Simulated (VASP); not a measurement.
# Sn (Fm-3m) in VASP: single point with PBEsol

Aim: the single point of Sn with PBEsol.

All numbers are computed with VASP 6.6.1; they aren't measurements. Logs are shortened: lines on timing, memory, paths and dates and some standing lists are left out, and cuts for length are marked.

## Step 1: The cell of the first run

It takes space group Fm-3m (No. 225, cubic). Conventional cell: a = 4.737 Å, b = 4.737 Å, c = 4.737 Å, α = 90.00°, β = 90.00°, γ = 90.00°. Within 4.4 Å of Sn (site symmetry m-3m) lie 12 Sn at 3.35 Å.

This isn't the form of Sn at room conditions, which is tetragonal (white tin).

## Step 2: Single point, PBEsol

INCAR

```
PREC = Accurate
ENCUT = 520
EDIFF = 1E-6
ISMEAR = 0
SIGMA = 0.1
LREAL = F
LASPH = T
NELM = 60
ALGO = Normal
ISIF = 2
LWAVE = F
LCHARG = F
GGA = PS
NBANDS = 13
```

KPOINTS

```
Automatic mesh
0
Gamma
  16 16 16
```

POSCAR

```
Sn
1.0
    0.0000000000      2.3682675550      2.3682675550
    2.3682675550      0.0000000000      2.3682675550
    2.3682675550      2.3682675550      0.0000000000
Sn
1
Direct
    0.0000000000      0.0000000000      0.0000000000
```

Potentials or basis: VASP PAW PBE potentials, release 64 (Sn_d).

Launch:

```bash
> cat potpaw_PBE.64/Sn_d/POTCAR > POTCAR
> mpirun -np 1 vasp_std > vasp.out
```

OUTCAR:

```text
PREC = Accurate
   ENCUT = 520
   EDIFF = 1E-6
   ISMEAR = 0
   LREAL = F
   LASPH = T
   NELM = 60
   ISIF = 2
   GGA = PS

 ion  position               nearest neighbor table
   1  0.000  0.000  0.000-

  LATTYP: Found a face centered cubic cell.
 ALAT       =     4.7365351100

  Lattice vectors:

 A1 = (   0.0000000000,   2.3682675550,   2.3682675550)
 A2 = (   2.3682675550,   0.0000000000,   2.3682675550)
 A3 = (   2.3682675550,   2.3682675550,   0.0000000000)

Analysis of symmetry for initial positions (statically):
=====================================================================
 Subroutine PRICEL returns:
 Original cell was already a primitive cell.

 Routine SETGRP: Setting up the symmetry group for a
 face centered cubic supercell.

 Subroutine GETGRP returns: Found 48 space group operations
 (whereof 48 operations were pure point group operations)
 out of a pool of 48 trial point group operations.

The static configuration has the point symmetry O_h .

Analysis of symmetry for dynamics (positions and initial velocities):
=====================================================================
 Subroutine PRICEL returns:
 Original cell was already a primitive cell.

 Routine SETGRP: Setting up the symmetry group for a
 face centered cubic supercell.

 Subroutine GETGRP returns: Found 48 space group operations
 (whereof 48 operations were pure point group operations)
 out of a pool of 48 trial point group operations.

The dynamic configuration has the point symmetry O_h .

 Subroutine INISYM returns: Found 48 space group operations
 (whereof 48 operations are pure point group operations),
 and found     1 'primitive' translations

----------------------------------------------------------------------------------------

                                     Primitive cell

  volume of cell :      26.5658

  direct lattice vectors                    reciprocal lattice vectors
     0.000000000  2.368267555  2.368267555    -0.211124794  0.211124794  0.211124794
     2.368267555  0.000000000  2.368267555     0.211124794 -0.211124794  0.211124794
     2.368267555  2.368267555  0.000000000     0.211124794  0.211124794 -0.211124794

  length of vectors
     3.349236096  3.349236096  3.349236096     0.365678870  0.365678870  0.365678870

  position of ions in fractional coordinates (direct lattice)
     0.000000000  0.000000000  0.000000000

  ion indices of the primitive-cell ions
   primitive index   ion index
                 1           1

[... 81 lines left out ...]
   PSTRESS=    0.0 pullay stress
   NELECT =      14.0000    total number of electrons
   NUPDOWN=      -1.0000    fix difference up-down
   EMIN   =  10.00;   EMAX   =-10.00  energy-range for DOS
   EFERMI =   0.00;   METHOD = LEGACY
   ISMEAR =     0;   SIGMA  =   0.10  broadening in eV -4-tet -1-fermi 0-gaus
   EFERMI_NEDOS =   21; number of points for ismear=-14 and -15
   IALGO  =     38    algorithm
   IMIX   =      4    mixing-type and parameters
     AMIX     =   0.40;   BMIX     =  1.00
     AMIX_MAG =   1.60;   BMIX_MAG =  1.00
  volume/ion in A,a.u.               =      26.57       179.27
  Fermi-wavevector in a.u.,A,eV,Ry     =   1.322341  2.498862 23.790947  1.748585
  Thomas-Fermi vector in A             =   2.452029
   LORBIT       =      0    0 simple, 1 ext, 2 COOP (PROOUT), +10 PAW based schemes
   GGA     = PS    functional components
   LHFCALC =     F    Hartree Fock is set to
   AEXX    =    0.0000 exact exchange contribution
   IVDW    =     0    specifies the selected vdW correction
   LEPSILON=     F    determine dielectric tensor
   LRPA    =     F    only Hartree local field effects (RPA)
 non-spin polarized calculation
 Gauss-broadening in eV      SIGMA  =   0.10
  energy-cutoff  :      520.00
  volume of cell :       26.57
 maximum number of plane-waves:       728
 NGX is ok and might be reduce to    28
   NGX = 13   NGY = 13   NGZ = 13

 number of electron      14.0000003 magnetization

 Free energy of the ion-electron system (eV)
  ---------------------------------------------------
  ext. energy  EPLUGINS =         0.00000000
  ---------------------------------------------------
  free energy    TOTEN  =        -4.23516035 eV

  energy without entropy =       -4.23170046  energy(sigma->0) =       -4.23343041

 E-fermi :   8.2976     XC(G=0): -10.6095

 val. band max:        8.2843223518   @ k =  -0.3750   0.2500   0.0000
 cond. band min:       8.3010529003   @ k =  -0.2500   0.2500   0.0000
 fundamental gap:      0.0167305485
 Fermi energy:         8.2975857333

 k-point     1 :       0.0000    0.0000    0.0000
  band No.  band energies     occupation
      1     -13.1987      2.00000
      2     -13.1987      2.00000
      3     -13.1987      2.00000
      4     -13.1141      2.00000
      5     -13.1141      2.00000
      6      -3.0601      2.00000
      7      16.1346      0.00000
      8      16.1346      0.00000
      9      16.1346      0.00000
     10      18.9047      0.00000
     11      20.2527      0.00000
     12      20.2527      0.00000
     13      20.2527      0.00000
[... 354 lines left out ...]
  band No.  band energies     occupation
      1     -13.1997      2.00000
      2     -13.1909      2.00000
      3     -13.1868      2.00000
      4     -13.1179      2.00000
      5     -13.1107      2.00000
      6      -2.8412      2.00000
      7      14.4552      0.00000
      8      14.8990      0.00000
      9      16.2163      0.00000
     10      18.3869      0.00000
     11      20.3936      0.00000
     12      21.0764      0.00000
     13      22.2536      0.00000

 [... further k-points ...]

------------------------ aborting loop because EDIFF is reached ----------------------------------------

  FORCE on cell =-STRESS in cart. coord.  units (eV):
  Direction    XX          YY          ZZ          XY          YZ          ZX
  --------------------------------------------------------------------------------------
  -------------------------------------------------------------------------------------
  Total       -0.0261671     -0.0261671     -0.0261671     -0.0000000      0.0000000     -0.0000000
  in kB       -1.5781333     -1.5781333     -1.5781333     -0.0000000      0.0000000     -0.0000000
  external PRESSURE =      -1.5781333 kB  Pullay stress =       0.0000000 kB

 VOLUME and BASIS-vectors are now :
 -----------------------------------------------------------------------------
  energy-cutoff  :      520.00
  volume of cell :       26.57
      direct lattice vectors                 reciprocal lattice vectors
     0.000000000  2.368267555  2.368267555    -0.211124794  0.211124794  0.211124794
     2.368267555  0.000000000  2.368267555     0.211124794 -0.211124794  0.211124794
     2.368267555  2.368267555  0.000000000     0.211124794  0.211124794 -0.211124794

 POSITION                                       TOTAL-FORCE (eV/Angst)
 -----------------------------------------------------------------------------------
      0.00000      0.00000      0.00000         0.000000     -0.000000      0.000000
 -----------------------------------------------------------------------------------
    total drift:                               -0.000000     -0.000000     -0.000000

  FREE ENERGIE OF THE ION-ELECTRON SYSTEM (eV)
  ---------------------------------------------------
  free  energy   TOTEN  =        -4.2351603549 eV

  energy  without entropy=       -4.2317004554  energy(sigma->0) =       -4.23343041
```

OSZICAR:

```text
N       E                     dE             d eps       ncg     rms          rms(c)
DAV:   1     0.791579781937E+02    0.79158E+02   -0.71618E+03  3895   0.162E+03
DAV:   2     0.122505847718E+01   -0.77933E+02   -0.75452E+02  3925   0.335E+02
DAV:   3    -0.414372365480E+01   -0.53688E+01   -0.53489E+01  4533   0.724E+01
DAV:   4    -0.425218400930E+01   -0.10846E+00   -0.10844E+00  4490   0.109E+01
DAV:   5    -0.425583842219E+01   -0.36544E-02   -0.36543E-02  5114   0.198E+00    0.138E+00
DAV:   6    -0.424027609767E+01    0.15562E-01   -0.15892E-02  4823   0.226E+00    0.742E-01
DAV:   7    -0.423545732354E+01    0.48188E-02   -0.87972E-03  4930   0.159E+00    0.116E-01
DAV:   8    -0.423515998234E+01    0.29734E-03   -0.69010E-04  4655   0.459E-01    0.189E-02
DAV:   9    -0.423516007272E+01   -0.90379E-07   -0.13038E-05  5350   0.453E-02    0.107E-02
DAV:  10    -0.423516035492E+01   -0.28220E-06   -0.75351E-07  3255   0.955E-03
   1 F= -.42351604E+01 E0= -.42334304E+01  d E =-.345990E-02
```

stdout:

```text
POSCAR found type information on POSCAR Sn
 POSCAR found :  1 types and       1 ions
 scaLAPACK will be used
 -----------------------------------------------------------------------------
|                                                                             |
|                                                                             |
|     You enforced a specific xc type in the INCAR file but a different       |
|     I HOPE YOU KNOW WHAT YOU ARE DOING!                                     |
|                                                                             |
 -----------------------------------------------------------------------------

 LDA part: xc-table for (Slater+PW92), standard interpolation
 POSCAR, INCAR and KPOINTS ok, starting setup
 FFT: planning ... GRIDC
 FFT: planning ... GRID_SOFT
 FFT: planning ... GRID
 WAVECAR not read
 entering main loop
```

It took 60 s on 1 thread of Intel Xeon 8259CL, shared host; peak memory 0.18 GiB.

Results:

```
Free energy            : -4.2352 eV
Pressure               : -0.2 GPa
Band gap on the k mesh : zero (bands 7 and 8 overlap by 9.89 eV)
```

Caveat: the PAW data sets were made with another functional, which shifts forces and pressure a little; spin-orbit coupling is left out, which moves the levels of the heavy elements.
